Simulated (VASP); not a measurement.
Wanted: the native input for a VASP 6.6.1 run.

* Task: single point
* Functional: PBE
* Potentials or basis: VASP PAW PBE potentials, release 64 (Hg, Sb)
* Cutoff: 500 eV
* k mesh: 6 × 6 × 6
* Occupations: gaussian, width 0.1 eV
* Spin: no spin polarisation
* Dipole correction: no
* Further INCAR settings: ALGO = Normal; EDIFF = 1e-06; NBANDS = 16

The structure of HgSb lies in POSCAR:

```
HgSb
1.0
    3.7515878856      0.0000000000      0.0000000000
    0.0000000000      3.7515878856      0.0000000000
    0.0000000000      0.0000000000      3.7515878856
Hg Sb
1 1
Direct
    0.0000000000      0.0000000000      0.0000000000
    0.5000000000      0.5000000000      0.5000000000
```

One way to write it, as run:

INCAR

```
SYSTEM = HgSb
ALGO     = Normal         ! electronic algorithm
EDIFF    = 1E-6           ! SCF threshold, eV
ENCUT    = 500            ! plane-wave cutoff, eV
GGA      = PE             ! functional
GGA_COMPAT= .FALSE.      
ISIF     = 2              ! what is computed and relaxed
ISMEAR   = 0              ! smearing method
LASPH    = .TRUE.         ! aspherical terms in the spheres
LCHARG   = .FALSE.        ! write CHGCAR
LREAL    = .FALSE.        ! projectors in reciprocal space
LWAVE    = .FALSE.        ! write WAVECAR
NBANDS   = 16             ! bands
NELM     = 120            ! most SCF steps
PREC     = Accurate       ! precision mode
SIGMA    = 0.1            ! smearing width, eV
```

KPOINTS

```
k-points
0
G
  6 6 6
  0 0 0
```

Potentials or basis: VASP PAW PBE potentials, release 64 (Hg, Sb).

Launch:

```console
$ cat potpaw_PBE.64/Hg/POTCAR potpaw_PBE.64/Sb/POTCAR > POTCAR
$ mpirun -np 1 vasp_std > vasp.out
```

It gave:

```json
{
  "Pressure": "0.0 GPa",
  "Band gap on the k mesh": "zero (an odd number of electrons rules out a gap without spin polarisation)"
}
```

Caveat: spin-orbit coupling is left out, which moves the levels of the heavy elements; an odd number of electrons without spin polarisation forces a metal; a magnetic or distorted state may lie lower.

Run time: 12 s on 1 thread of Intel(R) Xeon(R) Processor (Emerald Rapids), on a shared host, peak memory 0.16 GiB.
